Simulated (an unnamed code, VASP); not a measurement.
**Two plane-wave programs on MgF2**

```
Mg F
1.0
     5.01234    0.00000    0.00000
     0.00000    5.01234    0.00000
     0.00000    0.00000    5.01234
Mg F
4 8
Direct
  0.00000 0.50000 0.50000
  0.50000 0.50000 0.00000
  0.50000 0.00000 0.50000
  0.00000 0.00000 0.00000
  0.33993 0.16007 0.83993
  0.16007 0.83993 0.33993
  0.83993 0.33993 0.16007
  0.66007 0.66007 0.66007
  0.33993 0.33993 0.33993
  0.16007 0.66007 0.83993
  0.83993 0.16007 0.66007
  0.66007 0.83993 0.16007
```

Alike in both runs: task single point; functional PBE; dispersion D3(BJ); k mesh 4 × 4 × 4; occupations gaussian, width 0.1 eV; no spin polarisation.

|  | VASP | unnamed code |
| --- | --- | --- |
| version | VASP 6.6.1 | unnamed code |
| potentials or method | VASP PAW PBE potentials, release 64 (Mg_sv, F), cutoff 750 eV | scalar-relativistic, plane waves, PAW |
| valence electrons in the cell | 96 | 96 |

```tsv
	VASP	unnamed code	unnamed code less VASP
gap on the k mesh at the Fermi level (eV)	6.72	6.73	+0.016
least direct gap on the mesh (eV)	6.72	6.73	+0.016
pressure (GPa)	-2.7	-2.1	+0.58
```

Time and hardware:

|  | VASP | unnamed code |
| --- | --- | --- |
| wall time | not given | 0.48 s |
| run on | 1 core | 8 threads |
| processor | Intel Xeon Platinum 8259CL (Skylake/Cascade Lake) | Intel Xeon 6975P-C (Granite Rapids) |
| launch command | `mpirun -np 1 vasp_std > vasp.out` | `dft run input.yaml --threads 8 --pin off --max-ram 22528MiB --backend cpu --events-out ev --progress --plain --runs-dir out` |

Each time is that of a single run on a shared host, so it is rough. A time includes anything else that the run computed. The unnamed code was a development build. These times show the scale of the cost.
